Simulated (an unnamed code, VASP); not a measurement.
# Two plane-wave programs on TaN

POSCAR

```
TaN
1.0
    0.0000000000      2.1981550872      2.1981550872
    2.1981550872      0.0000000000      2.1981550872
    2.1981550872      2.1981550872      0.0000000000
Ta N
1 1
Direct
    0.5000000000      0.5000000000      0.5000000000
    0.0000000000      0.0000000000      0.0000000000
```

Contents of INCAR.step1:

```
SYSTEM = TaN
  PREC = Accurate
  ENCUT = 660
  ISMEAR = 1
  SIGMA = 0.1
  LREAL = .FALSE.
  LASPH = .TRUE.
  NELM = 120
  NBANDS = 15
  GGA = PE
  ALGO = Normal
  EDIFF = 1E-5
  LWAVE = .TRUE.
  LCHARG = .FALSE.
  GGA_COMPAT = .FALSE.
```

File INCAR.step2:

```
SYSTEM = TaN
  PREC = Accurate
  ENCUT = 660
  EDIFF = 1E-6
  ISMEAR = 1
  SIGMA = 0.1
  LREAL = .FALSE.
  LASPH = .TRUE.
  NELM = 120
  ALGO = Normal
  ISIF = 2
  LWAVE = .FALSE.
  LCHARG = .TRUE.
  METAGGA = R2SCAN
  LMIXTAU = .TRUE.
  LELF = .TRUE.
  LVHAR = .TRUE.
  NBANDS = 15
  ISTART = 1
  GGA_COMPAT = .FALSE.
```

File KPOINTS:

```
regular mesh
0
G
  22 22 22
  0 0 0
```

Input for the unnamed code:

```yaml
crystal:
  lattice:
    - [0.0, 2.1981550872, 2.1981550872]
    - [2.1981550872, 0.0, 2.1981550872]
    - [2.1981550872, 2.1981550872, 0.0]
  atoms:
    - { symbol: Ta, position: [0.5, 0.5, 0.5] }
    - { symbol: "N", position: [0.0, 0.0, 0.0] }
basis:
  ecutwfc: 500
kpoints:
  mp_grid: { grid: [22, 22, 22] }
hamiltonian:
  xc: r2scan
scf:
  occupations: { method: cold, width: 0.001 }
  lower_state_search: full
output:
  forces: true
  eigenvalues: true
  stress: true
```

Alike in both runs: task single point; functional r2SCAN; k mesh 22 × 22 × 22; no spin polarisation.

|  | VASP | unnamed code |
| --- | --- | --- |
| version | VASP 6.6.1 | unnamed code |
| potentials or method | VASP PAW PBE potentials, release 64 (Ta_pv, N) | scalar-relativistic, plane waves, PAW |
| plane-wave cutoff (eV) | 660 | 500 |
| occupations | methfessel-paxton of order 1, width 0.1 eV | cold, width 0.001 eV |
| valence electrons in the cell | 16 | 18 |

|  | VASP | unnamed code | unnamed code less VASP |
| --- | --- | --- | --- |
| gap on the k mesh at the Fermi level (eV) | none | none | - |
| pressure (GPa) | 2.0 | 0.0 | -1.98 |

VASP's potentials were made for PBE, not for r2SCAN. A gap of «none» marks a metal or a gap that the smearing closes. VASP's potentials hold 16 valence electrons a cell and the unnamed code's 18, so a difference there can come from the potentials and not from the codes. The unnamed code's warnings: stability check not made.

Neither program's run includes spin-orbit coupling.

How long it took:

- unnamed code: 25 s of wall time on 1 thread of an Arm Neoverse N1, started by `dft run input.yaml --threads 1 --pin off --max-ram 2560MiB --backend cpu --events-out ev --progress --plain --runs-dir out`.

Each run was timed once on a shared host, so it is rough. A time includes anything else that the run computed. The unnamed code was a development build.
